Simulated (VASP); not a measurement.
Write the native input for VASP 6.6.1 that does the following.

```
Task                   : single point
Functional             : PBE
Potentials or basis    : VASP PAW PBE potentials, release 64 (Pr_3, Sc_sv, O), 4f in core
Cutoff                 : 600 eV
k mesh                 : 12 × 12 × 8
Occupations            : gaussian, width 0.1 eV
Spin                   : no spin polarisation
Dipole correction      : no
Further INCAR settings : ALGO = Normal; EDIFF = 1e-06; NBANDS = 21
```

The structure of PrScO lies in POSCAR:

```
PrScO
1.0
    3.1618414110      0.0000000000      0.0000000000
    0.0000000000      3.1618414110      0.0000000000
    0.0000000000      0.0000000000      5.5087396459
Pr Sc O
1 1 1
Direct
    0.0000000000      0.0000000000      0.5000000000
    0.5000000000      0.5000000000      0.0000000000
    0.0000000000      0.0000000000      0.0000000000
```

The cell was generated, and may not be a known phase.

One way to write it, as run:

INCAR

```
ALGO = Normal
EDIFF = 1E-6
ENCUT = 600
GGA = PE
GGA_COMPAT = False
ISIF = 2
ISMEAR = 0
LASPH = True
LCHARG = False
LMAXMIX = 6
LREAL = False
LWAVE = False
NBANDS = 21
NELM = 200
PREC = Accurate
SIGMA = 0.1
```

KPOINTS

```
k-points
0
Gamma
  12 12 8
```

Potentials or basis: VASP PAW PBE potentials, release 64 (Pr_3, Sc_sv, O), 4f in core.

Command:

```console
$ cat potpaw_PBE.64/Pr_3/POTCAR potpaw_PBE.64/Sc_sv/POTCAR potpaw_PBE.64/O/POTCAR > POTCAR
$ mpirun -np 1 vasp_std > vasp.out
```

Results of the run:

* Pressure: 0.2 GPa
* Band gap on the k mesh: zero (bands 14 and 15 overlap by 1.82 eV)

Caveat: spin-orbit coupling is left out, which moves the levels of the heavy elements; the 4f electrons are frozen in the core, so they carry no moment and show no levels; the run has no spin polarisation.

Wall time 2.4 min on 1 thread of AMD EPYC 7R13 Processor (Zen 3) (shared host), peak memory 0.32 GiB.
